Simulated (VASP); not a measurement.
# CrRh3 (Pm-3m) in VASP: single point with LDA

Aim: the single point of CrRh3 with LDA.

Program: VASP 6.6.1. These are calculated values, not measurements. Logs are shortened: lines on timing, memory, paths and dates and some standing lists are left out, and cuts for length are marked.

## 1. The cell of the first run

Symmetry: Pm-3m, No. 221, cubic system. The conventional cell has a = 3.791 Å, b = 3.791 Å, c = 3.791 Å, α = 90.00°, β = 90.00°, γ = 90.00°. Cr (site symmetry m-3m) has 12 Rh at 2.68 Å within 3.5 Å. Within 3.5 Å of Rh (site symmetry 4/mmm) lie 4 Cr at 2.68 Å and 8 Rh at 2.68 Å.

## 2. Single point, LDA, collinear spin, antiferromagnetic start

INCAR reads:

```
  ALGO = Normal
  EDIFF = 1E-6
  ENCUT = 500
  GGA = CA
  GGA_COMPAT = F
  ISIF = 2
  ISMEAR = -1
  ISPIN = 2
  LASPH = T
  LCHARG = F
  LMAXMIX = 4
  LORBIT = 11
  LREAL = F
  LWAVE = F
  MAGMOM = 3 -1 -1 -1
  NBANDS = 40
  NELM = 200
  PREC = Accurate
  SIGMA = 0.05
```

KPOINTS reads:

```
k-points
0
Gamma
  7 7 7
```

POSCAR reads:

```
CrRh3
1.0
    3.7905530633      0.0000000000      0.0000000000
    0.0000000000      3.7905530633      0.0000000000
    0.0000000000      0.0000000000      3.7905530633
Cr Rh
1 3
Direct
    0.0000000000      0.0000000000      0.0000000000
    0.0000000000      0.5000000000      0.5000000000
    0.5000000000      0.5000000000      0.0000000000
    0.5000000000      0.0000000000      0.5000000000
```

Potentials or basis: VASP PAW LDA potentials, release 64 (Cr_pv, Rh_pv).

Launch:

```sh
cat potpaw_LDA.64/Cr_pv/POTCAR potpaw_LDA.64/Rh_pv/POTCAR > POTCAR
mpirun -np 1 vasp_std > vasp.out
```

OUTCAR:

```text
EDIFF = 1E-6
   ENCUT = 500
   GGA = CA
   ISIF = 2
   ISMEAR = -1
   ISPIN = 2
   LASPH = T
   LORBIT = 11
   LREAL = F
   NELM = 200
   PREC = Accurate

 ion  position               nearest neighbor table
   1  0.000  0.000  0.000-   2 2.68   3 2.68   4 2.68   2 2.68   4 2.68   2 2.68   3 2.68   2 2.68
                             3 2.68   4 2.68   4 2.68   3 2.68
   2  0.000  0.500  0.500-   1 2.68   3 2.68   4 2.68   1 2.68   3 2.68   1 2.68   4 2.68   1 2.68
                             3 2.68   4 2.68   3 2.68   4 2.68
   3  0.500  0.500  0.000-   1 2.68   2 2.68   4 2.68   2 2.68   4 2.68   1 2.68   4 2.68   4 2.68
                             1 2.68   2 2.68   2 2.68   1 2.68
   4  0.500  0.000  0.500-   1 2.68   2 2.68   3 2.68   1 2.68   3 2.68   2 2.68   3 2.68   3 2.68
                             1 2.68   2 2.68   1 2.68   2 2.68

  LATTYP: Found a simple cubic cell.
 ALAT       =     3.7905530633

  Lattice vectors:

 A1 = (   3.7905530633,   0.0000000000,   0.0000000000)
 A2 = (   0.0000000000,   3.7905530633,   0.0000000000)
 A3 = (   0.0000000000,   0.0000000000,   3.7905530633)

Analysis of symmetry for initial positions (statically):
=====================================================================
 Subroutine PRICEL returns:
 Original cell was already a primitive cell.

 Routine SETGRP: Setting up the symmetry group for a
 simple cubic supercell.

 Subroutine GETGRP returns: Found 48 space group operations
 (whereof 48 operations were pure point group operations)
 out of a pool of 48 trial point group operations.

The static configuration has the point symmetry O_h .

Analysis of symmetry for dynamics (positions and initial velocities):
=====================================================================
 Subroutine PRICEL returns:
 Original cell was already a primitive cell.

 Routine SETGRP: Setting up the symmetry group for a
 simple cubic supercell.

 Subroutine GETGRP returns: Found 48 space group operations
 (whereof 48 operations were pure point group operations)
 out of a pool of 48 trial point group operations.

The dynamic configuration has the point symmetry O_h .

Analysis of structural, dynamic, and magnetic symmetry:
=====================================================================
 Subroutine PRICEL returns:
 Original cell was already a primitive cell.

 Routine SETGRP: Setting up the symmetry group for a
 simple cubic supercell.

 Subroutine GETGRP returns: Found 48 space group operations
 (whereof 48 operations were pure point group operations)
 out of a pool of 48 trial point group operations.

The overall configuration has the point symmetry O_h .

 Subroutine INISYM returns: Found 48 space group operations
 (whereof 48 operations are pure point group operations),
 and found     1 'primitive' translations

----------------------------------------------------------------------------------------

                                     Primitive cell

  volume of cell :      54.4638

  direct lattice vectors                    reciprocal lattice vectors
     3.790553063  0.000000000  0.000000000     0.263813745  0.000000000  0.000000000
     0.000000000  3.790553063  0.000000000     0.000000000  0.263813745  0.000000000
     0.000000000  0.000000000  3.790553063     0.000000000  0.000000000  0.263813745

  length of vectors
     3.790553063  3.790553063  3.790553063     0.263813745  0.263813745  0.263813745

  position of ions in fractional coordinates (direct lattice)
     0.000000000  0.000000000  0.000000000
     0.000000000  0.500000000  0.500000000
     0.500000000  0.500000000  0.000000000
     0.500000000  0.000000000  0.500000000

  ion indices of the primitive-cell ions
   primitive index   ion index
                 1           1
                 2           2
                 3           3
                 4           4

----------------------------------------------------------------------------------------

 KPOINTS: k-points

Automatic generation of k-mesh.
 Grid dimensions read from file:
 generate k-points for:    7    7    7

 Generating k-lattice:

  Cartesian coordinates                     Fractional coordinates (reciprocal lattice)
     0.037687678  0.000000000  0.000000000     0.142857143  0.000000000  0.000000000
     0.000000000  0.037687678  0.000000000     0.000000000  0.142857143  0.000000000
     0.000000000  0.000000000  0.037687678     0.000000000  0.000000000  0.142857143

  Length of vectors
     0.037687678  0.037687678  0.037687678

  Shift w.r.t. Gamma in fractional coordinates (k-lattice)
     0.000000000  0.000000000  0.000000000

 Subroutine IBZKPT returns following result:
 ===========================================

 Found     20 irreducible k-points:

 Following reciprocal coordinates:
            Coordinates               Weight
  0.000000  0.000000  0.000000      1.000000
  0.142857  0.000000  0.000000      6.000000
  0.285714  0.000000  0.000000      6.000000
  0.428571  0.000000  0.000000      6.000000
  0.142857  0.142857  0.000000     12.000000
  0.285714  0.142857  0.000000     24.000000
[... 12 lines left out ...]
  0.428571  0.428571  0.285714     24.000000
  0.428571  0.428571  0.428571      8.000000
   k-points           NKPTS =     20   k-points in BZ     NKDIM =     20   number of bands    NBANDS=     40
   number of dos      NEDOS =    301   number of ions     NIONS =      4
   total plane-waves  NPLWV =  21952
   dimension x,y,z NGX =    28 NGY =   28 NGZ =   28
   dimension x,y,z NGXF=    56 NGYF=   56 NGZF=   56
   ions per type =               1   3
   NGX,Y,Z   is equivalent  to a cutoff of  12.28, 12.28, 12.28 a.u.
   NGXF,Y,Z  is equivalent  to a cutoff of  24.56, 24.56, 24.56 a.u.
 SYSTEM =  unknown system
   PREC   = accura    normal or accurate (medium, high low for compatibility)
   ISTART =      0    job   : 0-new  1-cont  2-samecut
   ICHARG =      2    charge: 1-file 2-atom 10-const
   ISPIN  =      2    spin polarized calculation?
   LNONCOLLINEAR =      F non collinear calculations
   LSORBIT =      F    spin-orbit coupling
   LASPH  =      T    aspherical Exc in radial PAW
   ENCUT  =  500.0 eV  36.75 Ry    6.06 a.u.   6.91  6.91  6.91*2*pi/ulx,y,z
   NELM   =    200;   NELMIN=  2; NELMDL= -5     # of ELM steps
   EDIFF  = 0.1E-05   stopping-criterion for ELM
   LREAL  =      F    real-space projection
   EDIFFG = 0.1E-04   stopping-criterion for IOM
   NSW    =      0    number of steps for IOM
   IBRION =     -1    ionic relax: 0-MD 1-quasi-New 2-CG
   NFREE  =      0    steps in history (QN), initial steepest desc. (CG)
   ISIF   =      2    stress and relaxation
   ISYM   =      2    0-nonsym 1-usesym 2-fastsym
   POTIM  = 0.5000    time-step for ionic-motion
   TEBEG  =    0.0;   TEEND  =   0.0 temperature during run
   PSTRESS=    0.0 pullay stress
   NELECT =      57.0000    total number of electrons
   NUPDOWN=      -1.0000    fix difference up-down
   EMIN   =  10.00;   EMAX   =-10.00  energy-range for DOS
   EFERMI =   0.00;   METHOD = LEGACY
   ISMEAR =    -1;   SIGMA  =   0.05  broadening in eV -4-tet -1-fermi 0-gaus
   EFERMI_NEDOS =   21; number of points for ismear=-14 and -15
   IALGO  =     38    algorithm
   IMIX   =      4    mixing-type and parameters
     AMIX     =   0.40;   BMIX     =  1.00
     AMIX_MAG =   1.60;   BMIX_MAG =  1.00
  volume/ion in A,a.u.               =      13.62        91.88
  Fermi-wavevector in a.u.,A,eV,Ry     =   1.662126  3.140962 37.588297  2.762662
  Thomas-Fermi vector in A             =   2.749070
   LORBIT       =     11    0 simple, 1 ext, 2 COOP (PROOUT), +10 PAW based schemes
   GGA     = CA    functional components
   LHFCALC =     F    Hartree Fock is set to
   AEXX    =    0.0000 exact exchange contribution
   IVDW    =     0    specifies the selected vdW correction
   LEPSILON=     F    determine dielectric tensor
   LRPA    =     F    only Hartree local field effects (RPA)
 spin polarized calculation
  energy-cutoff  :      500.00
  volume of cell :       54.46
 maximum number of plane-waves:      1398
 NGX is ok and might be reduce to    28

 number of electron      57.0000025 magnetization      -0.0048469

 number of electron      57.0000025 magnetization       0.0000466

 Free energy of the ion-electron system (eV)
  ---------------------------------------------------
  ext. energy  EPLUGINS =         0.00000000
  ---------------------------------------------------
  free energy    TOTEN  =       -36.79200854 eV

  energy without entropy =      -36.74954385  energy(sigma->0) =      -36.77077619

 E-fermi :  11.0915     XC(G=0): -14.0791

 val. band max:       11.0712471069   @ k =   0.4286   0.1429   0.1429
 cond. band min:      11.0946466041   @ k =   0.4286   0.2857   0.0000
 fundamental gap:      0.0233994972
 Fermi energy:        11.0915341890

 spin component 1

 k-point     1 :       0.0000    0.0000    0.0000
  band No.  band energies     occupation
      1     -35.6593      1.00000
      2     -35.6593      1.00000
      3     -35.6593      1.00000
      4     -35.3417      1.00000
      5     -35.3417      1.00000
      6     -35.3417      1.00000
[... 32 lines left out ...]
     39      22.6984      0.00000
     40      23.4669      0.00000

 k-point     2 :       0.1429    0.0000    0.0000
  band No.  band energies     occupation
      1     -35.6441      1.00000
      2     -35.6441      1.00000
      3     -35.6349      1.00000
      4     -35.3463      1.00000
      5     -35.3463      1.00000
      6     -35.3432      1.00000
[... 763 lines left out ...]
     39      20.2884      0.00000
     40      20.5496      0.00000

 k-point    20 :       0.4286    0.4286    0.4286
  band No.  band energies     occupation
      1     -35.7889      1.00000
      2     -35.6155      1.00000
      3     -35.6152      1.00000
      4     -35.6152      1.00000
      5     -35.1829      1.00000
      6     -35.1829      1.00000
[... 32 lines left out ...]
     39      19.4113      0.00000
     40      19.7362      0.00000
 Fermi energy:        11.0915341890

 spin component 2

 k-point     1 :       0.0000    0.0000    0.0000
  band No.  band energies     occupation
      1     -35.6594      1.00000
      2     -35.6594      1.00000
      3     -35.6594      1.00000
      4     -35.3417      1.00000
      5     -35.3417      1.00000
      6     -35.3417      1.00000
[... 32 lines left out ...]
     39      22.6985      0.00000
     40      23.4669      0.00000

 k-point     2 :       0.1429    0.0000    0.0000
  band No.  band energies     occupation
      1     -35.6442      1.00000
      2     -35.6442      1.00000
      3     -35.6349      1.00000
      4     -35.3463      1.00000
      5     -35.3463      1.00000
      6     -35.3432      1.00000
[... 763 lines left out ...]
     39      20.2884      0.00000
     40      20.5496      0.00000

 k-point    20 :       0.4286    0.4286    0.4286
  band No.  band energies     occupation
      1     -35.7889      1.00000
      2     -35.6155      1.00000
      3     -35.6152      1.00000
      4     -35.6152      1.00000
      5     -35.1829      1.00000
      6     -35.1829      1.00000
[... 32 lines left out ...]
     39      19.4113      0.00000
     40      19.7362      0.00000

------------------------ aborting loop because EDIFF is reached ----------------------------------------

  FORCE on cell =-STRESS in cart. coord.  units (eV):
  Direction    XX          YY          ZZ          XY          YZ          ZX
  --------------------------------------------------------------------------------------
  -------------------------------------------------------------------------------------
  Total       -6.2184021     -6.2184021     -6.2184021      0.0000000      0.0000000      0.0000000
  in kB     -182.9286143   -182.9286143   -182.9286143      0.0000000      0.0000000      0.0000000
  external PRESSURE =    -182.9286143 kB  Pullay stress =       0.0000000 kB

 VOLUME and BASIS-vectors are now :
 -----------------------------------------------------------------------------
  energy-cutoff  :      500.00
  volume of cell :       54.46
      direct lattice vectors                 reciprocal lattice vectors
     3.790553063  0.000000000  0.000000000     0.263813745  0.000000000  0.000000000
     0.000000000  3.790553063  0.000000000     0.000000000  0.263813745  0.000000000
     0.000000000  0.000000000  3.790553063     0.000000000  0.000000000  0.263813745

 POSITION                                       TOTAL-FORCE (eV/Angst)
 -----------------------------------------------------------------------------------
      0.00000      0.00000      0.00000         0.000000      0.000000      0.000000
      0.00000      1.89528      1.89528         0.000000      0.000000      0.000000
      1.89528      1.89528      0.00000         0.000000      0.000000      0.000000
      1.89528      0.00000      1.89528         0.000000      0.000000      0.000000
 -----------------------------------------------------------------------------------
    total drift:                                0.000000      0.000000      0.000000

  FREE ENERGIE OF THE ION-ELECTRON SYSTEM (eV)
  ---------------------------------------------------
  free  energy   TOTEN  =       -36.7920085363 eV

  energy  without entropy=      -36.7495438527  energy(sigma->0) =      -36.77077619

 total charge

# of ion       s       p       d       tot
------------------------------------------
    1        0.361   6.290   4.067  10.719
    2        0.429   6.316   7.069  13.815
    3        0.429   6.316   7.069  13.815
    4        0.429   6.316   7.069  13.815
--------------------------------------------------
tot          1.649  25.240  25.275  52.164

 magnetization (x)

# of ion       s       p       d       tot
------------------------------------------
    1        0.000  -0.000   0.000   0.000
    2       -0.000  -0.000  -0.000  -0.000
    3       -0.000  -0.000  -0.000  -0.000
    4       -0.000  -0.000  -0.000  -0.000
--------------------------------------------------
tot         -0.000  -0.000   0.000   0.000
```

It took 2.3 min on 1 thread of Intel Xeon (Emerald Rapids), shared host; peak memory 0.19 GiB.

What came out:

```
Free energy                                           : -36.7920 eV
Pressure                                              : -18.3 GPa
Net moment                                            : 0.00 μB per cell
Valence electrons inside the program's atomic spheres : Cr 10.72; Rh 13.81
```

Levels at points of the mesh, in eV from the Fermi level:
Spin up:
```csv
k point,band 24,band 25,band 26,band 27,band 28,band 29,band 30,band 31,band 32,band 33
"(0.00, 0.00, 0.00)",-0.61,0.59,1.05,1.05,1.05,1.07,1.07,1.50,1.50,1.50
```
Spin down:
| k point | band 24 | band 25 | band 26 | band 27 | band 28 | band 29 | band 30 | band 31 | band 32 | band 33 |
| --- | --- | --- | --- | --- | --- | --- | --- | --- | --- | --- |
| (0.00, 0.00, 0.00) | -0.61 | 0.59 | 1.05 | 1.05 | 1.05 | 1.07 | 1.07 | 1.50 | 1.50 | 1.50 |

Caveat: the cell stands under tension; an empty level that is flat over the whole mesh can mark a ghost state of the potentials, or a narrow d or f band; the moments typed at the start vanished in this run.
